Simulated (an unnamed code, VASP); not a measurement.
## Two plane-wave programs on Sc2GeTe2

```
Sc Ge Te
1.0
    -2.37228    2.37228    5.43765
     2.37228   -2.37228    5.43765
     2.37228    2.37228   -5.43765
Sc Ge Te
2 1 2
Direct
  0.62927 0.62927 0.00000
  0.37073 0.37073 0.00000
  0.00000 0.00000 0.00000
  0.75000 0.25000 0.50000
  0.25000 0.75000 0.50000
```

Change from the starting cell: species swapped into the HoSi2Os2 type (I4/mmm, No. 139).

Alike in both runs: task relaxation of cell and atoms; functional PBE; k mesh 6 × 6 × 6; occupations gaussian, width 0.1 eV; no spin polarisation.

|  | VASP | unnamed code |
| --- | --- | --- |
| version | VASP 6.6.1 | unnamed code |
| potentials or method | VASP PAW PBE potentials, release 64 (Sc_sv, Ge_d, Te), cutoff 600 eV | scalar-relativistic, plane waves, PAW |
| valence electrons in the cell | 48 | 68 |

```csv
,VASP,unnamed code,unnamed code less VASP
"gap on the k mesh at the Fermi level, each at its own relaxed structure (eV)",none,none,-
relaxed volume (Å³/atom),30.60,30.50,-0.100
relaxed cell length with the largest relative difference (Å),7.014,6.971,-0.0427
```

A gap of «none» marks a metal or a gap that the smearing closes. VASP's potentials hold 48 valence electrons a cell and the unnamed code's 68, so a difference there can come from the potentials and not from the codes.

Spin-orbit coupling is off throughout. Noted on VASP's run: the volume moved by over 15 %.

How long it took:

- unnamed code: 202 s of wall time on 1 thread of an Intel Xeon at 2.5 GHz (Skylake/Cascade Lake), started by `dft run input.yaml --threads 1 --pin off --max-ram 2560MiB --backend cpu --events-out ev --progress --plain --runs-dir out`.

Each run was timed once on a shared host, so it is rough. The unnamed code's time covers its whole relaxation, of 6 steps. The unnamed code was a development build. These times show the scale of the cost.
